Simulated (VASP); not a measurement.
A run of VASP 6.6.1 is set up as follows.

File POSCAR:

```
LiCl
1.0
    0.0000000000      2.5910427516      2.5560252063
    2.5910427516      0.0000000000      2.5560252063
    2.5910427516      2.5910427516      0.0000000000
Li Cl
1 1
Direct
    0.0000000000      0.0000000000      0.0000000000
    0.5000000000      0.5000000000      0.5000000000
```

The input INCAR.step1:

```
PREC = Accurate ; ENCUT = 520
EDIFF = 1E-5 ; ISMEAR = 0
SIGMA = 0.01 ; LREAL = False
LASPH = True ; NELM = 80
ALGO = Normal ; ISIF = 2
LWAVE = True ; NBANDS = 12
GGA = PE
```

INCAR.step2

```
PREC = Accurate ; ENCUT = 520
EDIFF = 1E-7 ; ISMEAR = 0
SIGMA = 0.01 ; LREAL = False
LASPH = True ; NELM = 80
ALGO = Normal ; ISIF = 2
LWAVE = False ; LCHARG = True
GGA = PE ; LHFCALC = True
HFSCREEN = 0.2079 ; PRECFOCK = Normal
LELF = True ; LVHAR = True
NBANDS = 12 ; ISTART = 1
```

File KPOINTS:

```
Automatic mesh
0
Gamma
  6 6 6
```

Potentials or basis: VASP PAW PBE potentials, release 64 (Li_sv, Cl).

Run with:

```bash
$ cat potpaw_PBE.64/Li_sv/POTCAR potpaw_PBE.64/Cl/POTCAR > POTCAR
$ cp INCAR.step1 INCAR
$ mpirun -np 1 vasp_std > vasp.out
$ cp INCAR.step2 INCAR
$ mpirun -np 1 vasp_std > vasp.out
```

(1) Predict the band gap on the k mesh.

Results:

(1) 7.62 eV.

Caveat: the cell differs from its parent crystal (biaxial xy strain +1.4%).

The HSE06 single point behind this (2 atoms in its input) took 29 min of wall time on one MPI rank of Intel Xeon Platinum 8259CL (Skylake/Cascade Lake). The host was shared with other jobs.
